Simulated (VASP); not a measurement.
# MnF2 (P4_2/mnm) in VASP: further runs

MnF2 is run at these levels: PBE+U; tasks: single point.

Program: VASP 6.6.1. These are calculated values, not measurements. Logs are shortened: lines on timing, memory, paths and dates and some standing lists are left out, and cuts for length are marked.

## Step 1: The cell of the first run

It takes space group P4_2/mnm (No. 136, tetragonal). Conventional cell: a = 4.983 Å, b = 4.983 Å, c = 3.366 Å, α = 90.00°, β = 90.00°, γ = 90.00°. Mn (site symmetry mmm) has 6 F at 2.15 to 2.17 Å within 2.8 Å. Within 2.8 Å of F (site symmetry m2m) lie 3 Mn at 2.15 to 2.17 Å and 1 F at 2.74 Å.

## Step 2: Single point, PBE+U, collinear spin, ferromagnetic start

INCAR

```
PREC = Accurate
ENCUT = 520
EDIFF = 1E-6
ISMEAR = 0
SIGMA = 0.02
LREAL = F
LASPH = T
NELM = 150
ALGO = Normal
ISIF = 2
LWAVE = F
LCHARG = F
ISPIN = 2
MAGMOM = 4.66 4.66 0 0 0 0
LORBIT = 11
LMAXMIX = 4
LDAU = T
LDAUTYPE = 2
LDAUL = 2 -1
LDAUU = 3.9 0
LDAUJ = 0 0
LDAUPRINT = 1
GGA = PE
NBANDS = 40
```

KPOINTS

```
Automatic mesh
0
Gamma
  6 6 8
```

POSCAR

```
MnF2
1.0
    4.9829021112      0.0000000000      0.0000000000
    0.0000000000      4.9829021112      0.0000000000
    0.0000000000      0.0000000000      3.3663351101
Mn F
2 4
Direct
    0.5000000000      0.5000000000      0.5000000000
    0.0000000000      0.0000000000      0.0000000000
    0.6945803448      0.6945803448      0.0000000000
    0.8054196552      0.1945803448      0.5000000000
    0.3054196552      0.3054196552      0.0000000000
    0.1945803448      0.8054196552      0.5000000000
```

Potentials or basis: VASP PAW PBE potentials, release 64 (Mn_pv, F).

Command:

```sh
$ cat potpaw_PBE.64/Mn_pv/POTCAR potpaw_PBE.64/F/POTCAR > POTCAR
$ mpirun -np 1 vasp_std > vasp.out
```

OUTCAR:

```text
PREC = Accurate
   ENCUT = 520
   EDIFF = 1E-6
   ISMEAR = 0
   LREAL = F
   LASPH = T
   NELM = 150
   ISIF = 2
   ISPIN = 2
   LORBIT = 11
   GGA = PE

 ion  position               nearest neighbor table
   1  0.500  0.500  0.500-   4 2.15   6 2.15   5 2.17   3 2.17   3 2.17   5 2.17
   2  0.000  0.000  0.000-   3 2.15   5 2.15   4 2.17   6 2.17   4 2.17   6 2.17
   3  0.695  0.695  0.000-   2 2.15   1 2.17   1 2.17
   4  0.805  0.195  0.500-   1 2.15   2 2.17   2 2.17
   5  0.305  0.305  0.000-   2 2.15   1 2.17   1 2.17
   6  0.195  0.805  0.500-   1 2.15   2 2.17   2 2.17

  LATTYP: Found a simple tetragonal cell.
 ALAT       =     4.9829021112
 C/A-ratio  =     0.6755772108

  Lattice vectors:

 A1 = (   4.9829021112,   0.0000000000,   0.0000000000)
 A2 = (   0.0000000000,   4.9829021112,   0.0000000000)
 A3 = (   0.0000000000,   0.0000000000,   3.3663351101)

Analysis of symmetry for initial positions (statically):
=====================================================================
 Subroutine PRICEL returns:
 Original cell was already a primitive cell.

 Routine SETGRP: Setting up the symmetry group for a
 simple tetragonal supercell.

 Subroutine GETGRP returns: Found 16 space group operations
 (whereof  8 operations were pure point group operations)
 out of a pool of 16 trial point group operations.

The static configuration has the point symmetry D_2h.
 The point group associated with its full space group is D_4h.

Analysis of symmetry for dynamics (positions and initial velocities):
=====================================================================
 Subroutine PRICEL returns:
 Original cell was already a primitive cell.

 Routine SETGRP: Setting up the symmetry group for a
 simple tetragonal supercell.

 Subroutine GETGRP returns: Found 16 space group operations
 (whereof  8 operations were pure point group operations)
 out of a pool of 16 trial point group operations.

The dynamic configuration has the point symmetry D_2h.
 The point group associated with its full space group is D_4h.

Analysis of structural, dynamic, and magnetic symmetry:
=====================================================================
 Subroutine PRICEL returns:
 Original cell was already a primitive cell.

[... 222 lines left out ...]
  o =  0.9484  v =  0.0000 -0.0000 -0.0000 -0.0000 -1.0000  0.0000  0.0000  0.0000  0.0000  0.0000      0.0000  0.0000  0.0000  0.0000  0.0000  0.0000  0.0000  0.0000  0.0000  0.0000
  o =  0.9485  v =  0.0000  0.7071 -0.0000  0.7071 -0.0000  0.0000  0.0000  0.0000  0.0000  0.0000      0.0000  0.0000  0.0000  0.0000  0.0000  0.0000  0.0000  0.0000  0.0000  0.0000
  o =  0.9785  v =  0.0000 -0.7071  0.0000  0.7071  0.0000  0.0000  0.0000  0.0000  0.0000  0.0000      0.0000  0.0000  0.0000  0.0000  0.0000  0.0000  0.0000  0.0000  0.0000  0.0000
  o =  0.9805  v = -0.7953  0.0000  0.6062  0.0000 -0.0000  0.0000  0.0000  0.0000  0.0000  0.0000      0.0000  0.0000  0.0000  0.0000  0.0000  0.0000  0.0000  0.0000  0.0000  0.0000

 number of electron      54.0000022 magnetization       9.9999986

 Free energy of the ion-electron system (eV)
  ---------------------------------------------------
  ext. energy  EPLUGINS =         0.00000000
  ---------------------------------------------------
  free energy    TOTEN  =       -37.90755453 eV

  energy without entropy =      -37.90755453  energy(sigma->0) =      -37.90755453

 E-fermi :   1.5554     XC(G=0):  -9.4242

 val. band max:        1.3268247746   @ k =   0.0000   0.0000   0.0000
 cond. band min:       3.8392066830   @ k =   0.0000   0.0000   0.0000
 fundamental gap:      2.5123819083
 Fermi energy:         1.5553998089

 spin component 1

 k-point     1 :       0.0000    0.0000    0.0000
  band No.  band energies     occupation
      1     -47.4461      1.00000
      2     -47.4461      1.00000
      3     -47.3954      1.00000
      4     -47.3954      1.00000
      5     -47.3875      1.00000
      6     -47.3862      1.00000
[... 2009 lines left out ...]
     38      13.5113      0.00000
     39      14.2957      0.00000

 [... further k-points ...]

 [bands above 39 left out]

------------------------ aborting loop because EDIFF is reached ----------------------------------------

  FORCE on cell =-STRESS in cart. coord.  units (eV):
  Direction    XX          YY          ZZ          XY          YZ          ZX
  --------------------------------------------------------------------------------------
  -------------------------------------------------------------------------------------
  Total       -0.3955085     -0.3955085     -0.5441545      0.0000000      0.0000000      0.0000000
  in kB       -7.5813118     -7.5813118    -10.4306350      0.0000000      0.0000000      0.0000000
  external PRESSURE =      -8.5310862 kB  Pullay stress =       0.0000000 kB

 VOLUME and BASIS-vectors are now :
 -----------------------------------------------------------------------------
  energy-cutoff  :      520.00
  volume of cell :       83.58
      direct lattice vectors                 reciprocal lattice vectors
     4.982902111  0.000000000  0.000000000     0.200686262  0.000000000  0.000000000
     0.000000000  4.982902111  0.000000000     0.000000000  0.200686262  0.000000000
     0.000000000  0.000000000  3.366335110     0.000000000  0.000000000  0.297058958

 POSITION                                       TOTAL-FORCE (eV/Angst)
 -----------------------------------------------------------------------------------
      2.49145      2.49145      1.68317         0.000000      0.000000      0.000000
      0.00000      0.00000      0.00000         0.000000      0.000000      0.000000
      3.46103      3.46103      0.00000        -0.001054     -0.001054     -0.000000
      4.01333      0.96957      1.68317         0.001054     -0.001054     -0.000000
      1.52188      1.52188      0.00000         0.001054      0.001054      0.000000
      0.96957      4.01333      1.68317        -0.001054      0.001054      0.000000
 -----------------------------------------------------------------------------------
    total drift:                               -0.000000      0.000000     -0.000000

  FREE ENERGIE OF THE ION-ELECTRON SYSTEM (eV)
  ---------------------------------------------------
  free  energy   TOTEN  =       -37.9075545282 eV

  energy  without entropy=      -37.9075545282  energy(sigma->0) =      -37.90755453

 total charge

# of ion       s       p       d       tot
------------------------------------------
    1        0.154   6.129   4.925  11.208
    2        0.154   6.129   4.925  11.208
    3        1.733   4.365   0.000   6.098
    4        1.733   4.365   0.000   6.098
    5        1.733   4.365   0.000   6.098
    6        1.733   4.365   0.000   6.098
--------------------------------------------------
tot          7.239  29.720   9.850  46.809

 magnetization (x)

# of ion       s       p       d       tot
------------------------------------------
    1        0.023   0.020   4.652   4.695
    2        0.023   0.020   4.652   4.695
    3        0.006   0.046   0.000   0.052
    4        0.006   0.046   0.000   0.052
    5        0.006   0.046   0.000   0.052
    6        0.006   0.046   0.000   0.052
--------------------------------------------------
tot          0.071   0.225   9.303   9.599
```

OSZICAR:

```text
N       E                     dE             d eps       ncg     rms          rms(c)
DAV:   1     0.679788425857E+03    0.67979E+03   -0.29753E+04  8168   0.149E+03
DAV:   2     0.210799181674E+02   -0.65871E+03   -0.61141E+03  8360   0.457E+02
DAV:   3    -0.379046870817E+02   -0.58985E+02   -0.58358E+02  9280   0.149E+02
DAV:   4    -0.388149438550E+02   -0.91026E+00   -0.90976E+00  8424   0.204E+01
DAV:   5    -0.388258667970E+02   -0.10923E-01   -0.10923E-01  9120   0.222E+00    0.195E+01
DAV:   6    -0.368681428851E+02    0.19577E+01   -0.16753E+01  8792   0.309E+01    0.148E+01
DAV:   7    -0.376405532253E+02   -0.77241E+00   -0.15629E+00  8256   0.107E+01    0.952E+00
DAV:   8    -0.369622614270E+02    0.67829E+00   -0.38851E-01  8728   0.682E+00    0.595E+00
DAV:   9    -0.379079171136E+02   -0.94566E+00   -0.10599E-01  8880   0.390E+00    0.941E-01
DAV:  10    -0.379069534994E+02    0.96361E-03   -0.25186E-02  8440   0.109E+00    0.291E-01
DAV:  11    -0.379070912383E+02   -0.13774E-03   -0.14391E-03  8848   0.258E-01    0.139E-01
DAV:  12    -0.379074049000E+02   -0.31366E-03   -0.12180E-03  8480   0.301E-01    0.108E-01
DAV:  13    -0.379075424414E+02   -0.13754E-03   -0.63024E-05  8536   0.811E-02    0.439E-02
DAV:  14    -0.379075485040E+02   -0.60626E-05   -0.31018E-05  8416   0.390E-02    0.267E-02
DAV:  15    -0.379075541464E+02   -0.56424E-05   -0.11513E-05  7896   0.213E-02    0.393E-03
DAV:  16    -0.379075545282E+02   -0.38183E-06   -0.82039E-07  6304   0.106E-02
   1 F= -.37907555E+02 E0= -.37907555E+02  d E =-.368185E-61  mag=    10.0000
```

It took 4.4 min on 1 thread of Intel Xeon (Emerald Rapids), shared host; peak memory 0.38 GiB.

What came out:

```yaml
Free_energy: -37.9076 eV
Pressure: -0.9 GPa
Band_gap_on_the_k_mesh: 2.51 eV
Net_moment: 10.00 μB per cell
Site_moments: Mn +4.70; F +0.05 μB
Valence_electrons_inside_the_program's_atomic_spheres: Mn 11.21; F 6.10
```

Levels at points of the mesh, in eV from the valence-band top:
Spin up:
| k point | band 28 | band 29 | band 30 | band 31 | band 32 | band 33 | band 34 | band 35 | band 36 | band 37 |
| --- | --- | --- | --- | --- | --- | --- | --- | --- | --- | --- |
| (0.00, 0.00, 0.00) | -2.10 | -1.53 | -0.49 | -0.49 | 0.00 | 2.51 | 7.89 | 7.89 | 8.74 | 10.79 |
| (0.50, 0.00, 0.00) | -1.93 | -0.82 | -0.82 | -0.61 | -0.61 | 4.79 | 4.79 | 9.09 | 9.09 | 10.93 |
| (0.50, 0.50, 0.00) | -1.76 | -1.22 | -1.22 | -0.50 | -0.50 | 6.07 | 6.07 | 6.98 | 6.98 | 13.03 |
| (0.00, 0.00, 0.50) | -1.73 | -1.32 | -1.32 | -1.12 | -1.12 | 6.96 | 6.96 | 10.68 | 10.68 | 10.85 |
| (0.50, 0.00, 0.50) | -2.05 | -1.65 | -1.65 | -0.26 | -0.26 | 8.00 | 8.00 | 8.22 | 8.22 | 12.07 |
| (0.50, 0.50, 0.50) | -1.93 | -1.34 | -1.34 | -0.87 | -0.87 | 7.84 | 7.84 | 9.32 | 9.32 | 10.03 |
Spin down:
```
           k point  band 20  band 21  band 22  band 23  band 24  band 25
(0.00, 0.00, 0.00)    -2.89    -2.89    -2.61     3.44     4.81     5.19
(0.50, 0.00, 0.00)    -3.59    -2.90    -2.90     4.95     4.95     5.51
(0.50, 0.50, 0.00)    -3.31    -3.17    -3.17     4.91     4.91     5.48
(0.00, 0.00, 0.50)    -3.40    -3.23    -3.23     5.29     5.29     5.31
(0.50, 0.00, 0.50)    -3.26    -3.07    -3.07     5.04     5.04     5.38
(0.50, 0.50, 0.50)    -3.03    -2.99    -2.99     5.32     5.32     5.32
```

Eigenvalues of the final occupation matrices:
| site | spin | trace | eigenvalues |
| --- | --- | --- | --- |
| site 1 d | 1 | 4.80 | 0.95 0.95 0.95 0.98 0.98 |
| site 1 d | 2 | 0.14 | 0.01 0.01 0.01 0.05 0.05 |
| site 2 d | 1 | 4.80 | 0.95 0.95 0.95 0.98 0.98 |
| site 2 d | 2 | 0.14 | 0.01 0.01 0.01 0.05 0.05 |

Caveat: the run started ferromagnetic, and an antiferromagnetic order may lie lower in energy.

## Step 3: Single point, PBE+U, collinear spin, ferromagnetic start

This run uses another cell than the first one, of 13.61 Å³/atom.

INCAR: that of step 2 with these lines changed.

```diff
@@ -2,3 +2,3 @@
 ENCUT = 520
-EDIFF = 1E-6
+EDIFF = 1E-7
 ISMEAR = 0
@@ -13,3 +13,3 @@
 ISPIN = 2
-MAGMOM = 4.66 4.66 0 0 0 0
+MAGMOM = 4.72 4.72 0 0 0 0
 LORBIT = 11
```

KPOINTS is that of step 2.

POSCAR

```
MnF2
1.0
    4.9375527558      0.0000000000      0.0000000000
    0.0000000000      4.9375527558      0.0000000000
    0.0000000000      0.0000000000      3.3500414938
Mn F
2 4
Direct
    0.5000000000      0.5000000000      0.5000000000
    0.0000000000      0.0000000000      0.0000000000
    0.6947729243      0.6947729243      0.0000000000
    0.8052270757      0.1947729243      0.5000000000
    0.3052270757      0.3052270757      0.0000000000
    0.1947729243      0.8052270757      0.5000000000
```

Potentials or basis: VASP PAW PBE potentials, release 64 (Mn_pv, F).

Command:

```sh
$ cat potpaw_PBE.64/Mn_pv/POTCAR potpaw_PBE.64/F/POTCAR > POTCAR
$ mpirun -np 1 vasp_std > vasp.out
```

It took 5 min on 1 thread of Intel Xeon (Emerald Rapids), shared host; peak memory 0.38 GiB.

The run converged. Its results:

```yaml
Free_energy: -37.9018 eV
Pressure: 1.1 GPa
Largest_force: 0.008 eV/Å
Band_gap_on_the_k_mesh: 2.47 eV
Net_moment: 10.00 μB per cell
Site_moments: Mn +4.69; F +0.05 μB
Valence_electrons_inside_the_program's_atomic_spheres: Mn 11.23; F 6.10
```

Forces on the atoms (eV/Å):
```
Mn   0.000  0.000  0.000
Mn   0.000  0.000  0.000
F    0.005  0.005  0.000
F   -0.005  0.005  0.000
F   -0.005 -0.005  0.000
F    0.005 -0.005  0.000
```

Stress tensor (GPa, compression positive):
```
1.17 0.00 0.00
0.00 1.17 0.00
0.00 0.00 0.99
```

Levels at points of the mesh, in eV from the valence-band top:
Spin up:
| k point | band 29 | band 30 | band 31 | band 32 | band 33 | band 34 | band 35 | band 36 |
| --- | --- | --- | --- | --- | --- | --- | --- | --- |
| (0.00, 0.00, 0.00) | -1.58 | -0.53 | -0.53 | 0.00 | 2.47 | 7.85 | 7.85 | 8.86 |
| (0.50, 0.00, 0.00) | -0.84 | -0.84 | -0.66 | -0.66 | 4.78 | 4.78 | 9.07 | 9.07 |
| (0.50, 0.50, 0.00) | -1.25 | -1.25 | -0.54 | -0.54 | 6.12 | 6.12 | 6.93 | 6.93 |
| (0.00, 0.00, 0.50) | -1.38 | -1.38 | -1.15 | -1.15 | 6.96 | 6.96 | 10.77 | 10.77 |
| (0.50, 0.00, 0.50) | -1.71 | -1.71 | -0.28 | -0.28 | 8.06 | 8.06 | 8.19 | 8.19 |
| (0.50, 0.50, 0.50) | -1.39 | -1.39 | -0.89 | -0.89 | 7.92 | 7.92 | 9.27 | 9.27 |
Spin down:
| k point | band 20 | band 21 | band 22 | band 23 | band 24 | band 25 |
| --- | --- | --- | --- | --- | --- | --- |
| (0.00, 0.00, 0.00) | -3.07 | -3.07 | -2.78 | 3.38 | 4.72 | 5.13 |
| (0.50, 0.00, 0.00) | -3.78 | -3.09 | -3.09 | 4.87 | 4.87 | 5.45 |
| (0.50, 0.50, 0.00) | -3.50 | -3.36 | -3.36 | 4.82 | 4.82 | 5.41 |
| (0.00, 0.00, 0.50) | -3.62 | -3.42 | -3.42 | 5.23 | 5.23 | 5.25 |
| (0.50, 0.00, 0.50) | -3.45 | -3.26 | -3.26 | 4.96 | 4.96 | 5.31 |
| (0.50, 0.50, 0.50) | -3.22 | -3.17 | -3.17 | 5.25 | 5.25 | 5.25 |

Eigenvalues of the final occupation matrices:
| site | spin | trace | eigenvalues |
| --- | --- | --- | --- |
| site 1 d | 1 | 4.80 | 0.95 0.95 0.95 0.98 0.98 |
| site 1 d | 2 | 0.15 | 0.01 0.01 0.01 0.05 0.06 |
| site 2 d | 1 | 4.80 | 0.95 0.95 0.95 0.98 0.98 |
| site 2 d | 2 | 0.15 | 0.01 0.01 0.01 0.05 0.06 |

Caveat: the run started ferromagnetic, and an antiferromagnetic order may lie lower in energy. The state reached can hang on the start; a lower one may exist.

[end of part 1 of 2]
